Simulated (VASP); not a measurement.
# ZrTi2C3 (I4/mmm) in VASP: notebook

Runs on ZrTi2C3. Level: PBE. Tasks: single point.

Everything below comes from runs of VASP 6.6.1. Logs are shortened: lines on timing, memory, paths and dates and some standing lists are left out, and cuts for length are marked.

### Step 1. The cell of the first run

The structure is tetragonal, space group I4/mmm (No. 139). Conventional cell: a = 3.176 Å, b = 3.176 Å, c = 13.373 Å, α = 90.00°, β = 90.00°, γ = 90.00°. Within 3.0 Å of Zr (site symmetry 4/mmm) lie 6 C at 2.25 to 2.30 Å. Ti (site symmetry 4mm) has 6 C at 2.11 to 2.28 Å within 2.8 Å. Within 2.8 Å of C (site symmetry 4mm) lie 5 Ti at 2.11 to 2.25 Å and 1 Zr at 2.30 Å. Within 3.0 Å of C (site symmetry 4/mmm) lie 4 Zr at 2.25 Å and 2 Ti at 2.28 Å.

### Step 2. Single point, PBE

The input, INCAR:

```
SYSTEM = ZrTi2C3
  PREC = Accurate
  ENCUT = 520
  EDIFF = 1E-6
  ISMEAR = 0
  SIGMA = 0.1
  LREAL = .FALSE.
  LASPH = .TRUE.
  NELM = 80
  ALGO = Normal
  ISIF = 2
  LWAVE = .FALSE.
  LCHARG = .FALSE.
  GGA = PE
  NBANDS = 33
```

The input, KPOINTS:

```
Automatic mesh
0
G
  8 8 8
  0 0 0
```

The input, POSCAR:

```
ZrTi2C3
1.0
   -1.5878027000      1.5878027000      6.6866059000
    1.5878027000     -1.5878027000      6.6866059000
    1.5878027000      1.5878027000     -6.6866059000
Zr Ti C
1 2 3
Direct
    0.0000000000      0.0000000000      0.0000000000
    0.6704570000      0.6704570000      0.0000000000
    0.3295430000      0.3295430000      0.0000000000
    0.8279130000      0.8279130000      0.0000000000
    0.5000000000      0.5000000000      0.0000000000
    0.1720870000      0.1720870000      0.0000000000
```

Potentials or basis: VASP PAW PBE potentials, release 64 (Zr_sv, Ti_sv, C).

Command:

```bash
$ cat potpaw_PBE.64/Zr_sv/POTCAR potpaw_PBE.64/Ti_sv/POTCAR potpaw_PBE.64/C/POTCAR > POTCAR
$ mpirun -np 1 vasp_std > vasp.out
```

OUTCAR:

```text
SYSTEM = ZrTi2C3
   PREC = Accurate
   ENCUT = 520
   EDIFF = 1E-6
   ISMEAR = 0
   LREAL = .FALSE.
   LASPH = .TRUE.
   NELM = 80
   ISIF = 2
   GGA = PE

 ion  position               nearest neighbor table
   1  0.000  0.000  0.000-   5 2.25   5 2.25   5 2.25   5 2.25   6 2.30   4 2.30   2 3.20   2 3.20
                             3 3.20   3 3.20   3 3.20   2 3.20   3 3.20   2 3.20
   2  0.670  0.670  0.000-   4 2.11   6 2.25   6 2.25   6 2.25   6 2.25   5 2.28   1 3.20   1 3.20
                             1 3.20   1 3.20
   3  0.330  0.330  0.000-   6 2.11   4 2.25   4 2.25   4 2.25   4 2.25   5 2.28   1 3.20   1 3.20
                             1 3.20   1 3.20
   4  0.828  0.828  0.000-   2 2.11   3 2.25   3 2.25   3 2.25   3 2.25   1 2.30
   5  0.500  0.500  0.000-   1 2.25   1 2.25   1 2.25   1 2.25   3 2.28   2 2.28
   6  0.172  0.172  0.000-   3 2.11   2 2.25   2 2.25   2 2.25   2 2.25   1 2.30

  LATTYP: Found a body centered tetragonal cell.
 ALAT       =     3.1756054000
 C/A-ratio  =     4.2112322268

  Lattice vectors:

 A1 = (  -1.5878027000,   1.5878027000,   6.6866059000)
 A2 = (   1.5878027000,  -1.5878027000,   6.6866059000)
 A3 = (   1.5878027000,   1.5878027000,  -6.6866059000)

Analysis of symmetry for initial positions (statically):
=====================================================================
 Subroutine PRICEL returns:
 Original cell was already a primitive cell.

 Routine SETGRP: Setting up the symmetry group for a
 body centered tetragonal supercell.

 Subroutine GETGRP returns: Found 16 space group operations
 (whereof 16 operations were pure point group operations)
 out of a pool of 16 trial point group operations.

The static configuration has the point symmetry D_4h.

Analysis of symmetry for dynamics (positions and initial velocities):
=====================================================================
 Subroutine PRICEL returns:
 Original cell was already a primitive cell.

 Routine SETGRP: Setting up the symmetry group for a
 body centered tetragonal supercell.

 Subroutine GETGRP returns: Found 16 space group operations
 (whereof 16 operations were pure point group operations)
 out of a pool of 16 trial point group operations.

The dynamic configuration has the point symmetry D_4h.

 Subroutine INISYM returns: Found 16 space group operations
 (whereof 16 operations are pure point group operations),
 and found     1 'primitive' translations

----------------------------------------------------------------------------------------

                                     Primitive cell

  volume of cell :      67.4309
[... 103 lines left out ...]
   ISIF   =      2    stress and relaxation
   ISYM   =      2    0-nonsym 1-usesym 2-fastsym
   POTIM  = 0.5000    time-step for ionic-motion
   TEBEG  =    0.0;   TEEND  =   0.0 temperature during run
   PSTRESS=    0.0 pullay stress
   NELECT =      48.0000    total number of electrons
   NUPDOWN=      -1.0000    fix difference up-down
   EMIN   =  10.00;   EMAX   =-10.00  energy-range for DOS
   EFERMI =   0.00;   METHOD = LEGACY
   ISMEAR =     0;   SIGMA  =   0.10  broadening in eV -4-tet -1-fermi 0-gaus
   EFERMI_NEDOS =   21; number of points for ismear=-14 and -15
   IALGO  =     38    algorithm
   IMIX   =      4    mixing-type and parameters
     AMIX     =   0.40;   BMIX     =  1.00
     AMIX_MAG =   1.60;   BMIX_MAG =  1.00
  volume/ion in A,a.u.               =      11.24        75.84
  Fermi-wavevector in a.u.,A,eV,Ry     =   1.461736  2.762281 29.071194  2.136672
  Thomas-Fermi vector in A             =   2.578032
   LORBIT       =      0    0 simple, 1 ext, 2 COOP (PROOUT), +10 PAW based schemes
   GGA     = PE    functional components
   LHFCALC =     F    Hartree Fock is set to
   AEXX    =    0.0000 exact exchange contribution
   IVDW    =     0    specifies the selected vdW correction
   LEPSILON=     F    determine dielectric tensor
   LRPA    =     F    only Hartree local field effects (RPA)
 non-spin polarized calculation
 Gauss-broadening in eV      SIGMA  =   0.10
  energy-cutoff  :      520.00
  volume of cell :       67.43
 maximum number of plane-waves:      1836
 NGX is ok and might be reduce to    54

 number of electron      47.9999999 magnetization

 Free energy of the ion-electron system (eV)
  ---------------------------------------------------
  ext. energy  EPLUGINS =         0.00000000
  ---------------------------------------------------
  free energy    TOTEN  =       -56.41881316 eV

  energy without entropy =      -56.41596123  energy(sigma->0) =      -56.41738719

 E-fermi :   9.3300     XC(G=0): -12.4104

 val. band max:        9.3293094935   @ k =  -0.1250   0.1250   0.0000
 cond. band min:       9.4224893243   @ k =   0.1250   0.1250   0.1250
 fundamental gap:      0.0931798309
 Fermi energy:         9.3299873899

 k-point     1 :       0.0000    0.0000    0.0000
  band No.  band energies     occupation
      1     -47.4459      2.00000
      2     -47.4037      2.00000
      3     -38.3368      2.00000
      4     -23.7553      2.00000
      5     -23.6500      2.00000
      6     -23.6500      2.00000
[... 853 lines left out ...]
     32      13.7949      0.00000
     33      14.2085      0.00000

 [... further k-points ...]

------------------------ aborting loop because EDIFF is reached ----------------------------------------

  FORCE on cell =-STRESS in cart. coord.  units (eV):
  Direction    XX          YY          ZZ          XY          YZ          ZX
  --------------------------------------------------------------------------------------
  -------------------------------------------------------------------------------------
  Total        0.1174345      0.1174345      0.0711848      0.0000000      0.0000000      0.0000000
  in kB        2.7902789      2.7902789      1.6913709      0.0000000      0.0000000      0.0000000
  external PRESSURE =       2.4239762 kB  Pullay stress =       0.0000000 kB

 VOLUME and BASIS-vectors are now :
 -----------------------------------------------------------------------------
  energy-cutoff  :      520.00
  volume of cell :       67.43
      direct lattice vectors                 reciprocal lattice vectors
    -1.587802700  1.587802700  6.686605900     0.000000000  0.314900586  0.074776353
     1.587802700 -1.587802700  6.686605900     0.314900586  0.000000000  0.074776353
     1.587802700  1.587802700 -6.686605900     0.314900586  0.314900586  0.000000000

 POSITION                                       TOTAL-FORCE (eV/Angst)
 -----------------------------------------------------------------------------------
      0.00000      0.00000      0.00000        -0.000000     -0.000000      0.000000
      0.00000      0.00000      8.96616        -0.000000     -0.000000      0.004440
      0.00000      0.00000      4.40705         0.000000      0.000000     -0.004440
      0.00000      0.00000     11.07186         0.000000      0.000000      0.008648
      0.00000      0.00000      6.68661        -0.000000     -0.000000      0.000000
      0.00000      0.00000      2.30136         0.000000      0.000000     -0.008648
 -----------------------------------------------------------------------------------
    total drift:                               -0.000000     -0.000000      0.000000

  FREE ENERGIE OF THE ION-ELECTRON SYSTEM (eV)
  ---------------------------------------------------
  free  energy   TOTEN  =       -56.4188131612 eV

  energy  without entropy=      -56.4159612283  energy(sigma->0) =      -56.41738719
```

OSZICAR:

```text
N       E                     dE             d eps       ncg     rms          rms(c)
DAV:   1     0.598573237495E+03    0.59857E+03   -0.23719E+04  3894   0.170E+03
DAV:   2     0.113823896068E+02   -0.58719E+03   -0.55924E+03  4028   0.510E+02
DAV:   3    -0.657753331252E+02   -0.77158E+02   -0.73825E+02  6189   0.161E+02
DAV:   4    -0.713079130849E+02   -0.55326E+01   -0.55105E+01  5561   0.396E+01
DAV:   5    -0.715834756436E+02   -0.27556E+00   -0.27549E+00  5587   0.792E+00    0.351E+01
DAV:   6    -0.580477025423E+02    0.13536E+02   -0.10469E+02  5594   0.640E+01    0.156E+01
DAV:   7    -0.569557318663E+02    0.10920E+01   -0.26648E+01  5660   0.352E+01    0.106E+01
DAV:   8    -0.564081437466E+02    0.54759E+00   -0.27618E+00  5699   0.119E+01    0.507E+00
DAV:   9    -0.564671878388E+02   -0.59044E-01   -0.71014E-01  6426   0.549E+00    0.203E+00
DAV:  10    -0.564181994399E+02    0.48988E-01   -0.26390E-01  5597   0.419E+00    0.485E-01
DAV:  11    -0.564197623751E+02   -0.15629E-02   -0.25087E-02  4880   0.834E-01    0.228E-01
DAV:  12    -0.564190946647E+02    0.66771E-03   -0.45754E-03  4705   0.314E-01    0.171E-01
DAV:  13    -0.564188419900E+02    0.25267E-03   -0.98937E-04  6103   0.251E-01    0.529E-02
DAV:  14    -0.564188136069E+02    0.28383E-04   -0.27095E-04  6226   0.984E-02    0.114E-02
DAV:  15    -0.564188150012E+02   -0.13943E-05   -0.11234E-05  4984   0.207E-02    0.758E-03
DAV:  16    -0.564188134110E+02    0.15901E-05   -0.34018E-06  4548   0.125E-02    0.225E-03
DAV:  17    -0.564188131612E+02    0.24983E-06   -0.49201E-07  2532   0.549E-03
   1 F= -.56418813E+02 E0= -.56417387E+02  d E =-.285193E-02
```

It took 13 min on 1 thread of AMD EPYC 7R43 (Zen 3), shared host; peak memory 0.41 GiB.

Results:

| Quantity | Value |
| --- | --- |
| Free energy | -56.4188 eV |
| Pressure | 0.2 GPa |
| Largest force | 0.009 eV/Å |
| Band gap on the k mesh | zero (bands 24 and 25 overlap by 1.14 eV) |

Forces on the atoms (eV/Å):
```
Zr   0.000  0.000  0.000
Ti   0.000  0.000  0.004
Ti   0.000  0.000 -0.004
C    0.000  0.000  0.009
C    0.000  0.000  0.000
C    0.000  0.000 -0.009
```

Stress tensor (GPa, compression positive):
```
0.28 0.00 0.00
0.00 0.28 0.00
0.00 0.00 0.17
```

### Step 3. Single point, PBE (9.89 Å³/atom)

This run uses another cell than the first one, of 9.89 Å³/atom.

The input, INCAR:

```
SYSTEM = ZrTi2C3
ALGO = Normal ; EDIFF = 1E-6
ENCUT = 520 ; GGA = PE
ISIF = 2 ; ISMEAR = 0
LASPH = .TRUE. ; LCHARG = .FALSE.
LREAL = .FALSE. ; LWAVE = .FALSE.
NBANDS = 33 ; NELM = 100
PREC = Accurate ; SIGMA = 0.1
```

The input, KPOINTS:

```
k-points
0
G
  16 16 16
  0 0 0
```

The input, POSCAR:

```
ZrTi2C3
1.0
   -1.5208906013      1.5208906013      6.4133585322
    1.5208906013     -1.5208906013      6.4133585322
    1.5208906013      1.5208906013     -6.4133585322
Zr Ti C
1 2 3
Direct
    0.0000000000      0.0000000000      0.0000000000
    0.6695399079      0.6695399079      0.0000000000
    0.3304600921      0.3304600921      0.0000000000
    0.8282899847      0.8282899847      0.0000000000
    0.5000000000      0.5000000000      0.0000000000
    0.1717100153      0.1717100153      0.0000000000
```

Potentials or basis: VASP PAW PBE potentials, release 64 (Zr_sv, Ti_sv, C).

Command:

```bash
$ cat potpaw_PBE.64/Zr_sv/POTCAR potpaw_PBE.64/Ti_sv/POTCAR potpaw_PBE.64/C/POTCAR > POTCAR
$ mpirun -np 1 vasp_std > vasp.out
```

It took 47 min on 1 thread of AMD EPYC 7R43 (Zen 3), shared host; peak memory 0.78 GiB.

It converged, with:

* Free energy: -55.5307 eV
* Pressure: 38.6 GPa
* Largest force: 0.005 eV/Å
* Band gap on the k mesh: zero (bands 24 and 25 overlap by 1.18 eV)

Forces on the atoms (eV/Å):
```
Zr   0.000  0.000  0.000
Ti   0.000  0.000 -0.003
Ti   0.000  0.000  0.003
C    0.000  0.000  0.005
C    0.000  0.000  0.000
C    0.000  0.000 -0.005
```

Levels at points of the mesh, in eV from the Fermi level:
| k point | band 20 | band 21 | band 22 | band 23 | band 24 | band 25 | band 26 | band 27 | band 28 | band 29 |
| --- | --- | --- | --- | --- | --- | --- | --- | --- | --- | --- |
| (0.00, 0.00, 0.00) | -0.60 | -0.60 | -0.16 | -0.16 | 0.82 | 0.85 | 0.85 | 1.41 | 1.42 | 1.42 |
| (0.50, 0.00, 0.00) | -3.26 | -3.23 | -3.00 | -2.83 | -2.37 | 2.44 | 2.83 | 2.88 | 3.20 | 3.86 |
| (0.50, 0.50, 0.00) | -2.38 | -2.31 | -2.05 | -1.75 | 0.09 | 0.34 | 1.98 | 2.20 | 3.36 | 3.67 |
| (0.50, 0.50, 0.50) | -0.55 | -0.55 | -0.26 | -0.26 | -0.19 | 0.01 | 0.21 | 0.21 | 1.95 | 2.49 |

Caveat: the cell stands under pressure.

[end of part 1 of 2]

The gap in the log of VASP goes by the Fermi energy; the results here count the filled bands.